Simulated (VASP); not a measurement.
A run of VASP 6.6.1 is set up as follows.

INCAR

```
SYSTEM = Hf
PREC     = Accurate       ! precision mode
ENCUT    = 500            ! plane-wave cutoff, eV
EDIFF    = 1E-6           ! SCF threshold, eV
ISMEAR   = 0              ! smearing method
SIGMA    = 0.1            ! smearing width, eV
LREAL    = .False.        ! projectors in reciprocal space
LASPH    = .True.         ! aspherical terms in the spheres
NELM     = 120            ! most SCF steps
ALGO     = Normal         ! electronic algorithm
ISIF     = 2              ! what is computed and relaxed
LWAVE    = .False.        ! write WAVECAR
LCHARG   = .False.        ! write CHGCAR
GGA      = PS             ! functional
NBANDS   = 11             ! bands
GGA_COMPAT= .False.
```

File KPOINTS:

```
regular mesh
0
Gamma
  18 18 18
  0 0 0
```

The input POSCAR:

```
Hf
1.0
   -1.6899834792      1.6899834792      1.6899834792
    1.6899834792     -1.6899834792      1.6899834792
    1.6899834792      1.6899834792     -1.6899834792
Hf
1
Direct
    0.0000000000      0.0000000000      0.0000000000
```

Potentials or basis: VASP PAW PBE potentials, release 64 (Hf_pv).

Run with:

```console
$ cat potpaw_PBE.64/Hf_pv/POTCAR > POTCAR
$ mpirun -np 1 vasp_std > vasp.out
```

Problem. What does it give for the band gap on the k mesh?

Solution. Zero (bands 5 and 6 overlap by 2.42 eV).

Problem. Predict the pressure.

Solution. 11.8 GPa.

Caveat: the cell stands under pressure; the PAW data sets were made with another functional, which shifts forces and pressure a little; spin-orbit coupling is left out, which moves the levels of the heavy elements.

Run time: the PBEsol single point behind this took 20 s of wall time on one MPI rank of Intel Xeon 8259CL. The host was shared with other jobs, which can slow a run.
